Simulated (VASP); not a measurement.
Here is a VASP 6.6.1 calculation.

The input INCAR:

```
SYSTEM = GaN
PREC = Accurate
ENCUT = 520
EDIFF = 1E-6
ISMEAR = 0
SIGMA = 0.04
LREAL = .False.
LASPH = .True.
NELM = 120
ALGO = Normal
ISIF = 2
LWAVE = .False.
LCHARG = .False.
LDIPOL = .True.
IDIPOL = 3
DIPOL = 0.5 0.5 0.640
GGA = PS
IVDW = 12
NBANDS = 16
GGA_COMPAT = .False.
NELMDL = -8
```

The input KPOINTS:

```
regular mesh
0
Gamma
  12 12 1
  0 0 0
```

Contents of POSCAR:

```
GaN
1.0
    3.1477923293      0.0000000000      0.0000000000
   -1.5738961646      2.7260681230      0.0000000000
    0.0000000000      0.0000000000     21.3200000000
Ga N
1 1
Direct
    0.3333333333      0.6666666667      0.6388484822
    0.0000000000      0.0000000000      0.6406815287
```

Potentials or basis: VASP PAW PBE potentials, release 64 (Ga_d, N).

Launch:

```console
$ cat potpaw_PBE.64/Ga_d/POTCAR potpaw_PBE.64/N/POTCAR > POTCAR
$ mpirun -np 1 vasp_std > vasp.out
```

(1) Estimate the dispersion energy per atom.

(2) What does it give for the band gap on the k mesh?

Answers

(1) -0.067 eV.

(2) 2.52 eV, indirect (least direct gap 2.68 eV).

Timing: the PBEsol+D3(BJ) single point behind this (2 atoms in its input) took 3.4 min on one MPI rank of Intel Xeon 8259CL. The host was shared with other jobs.
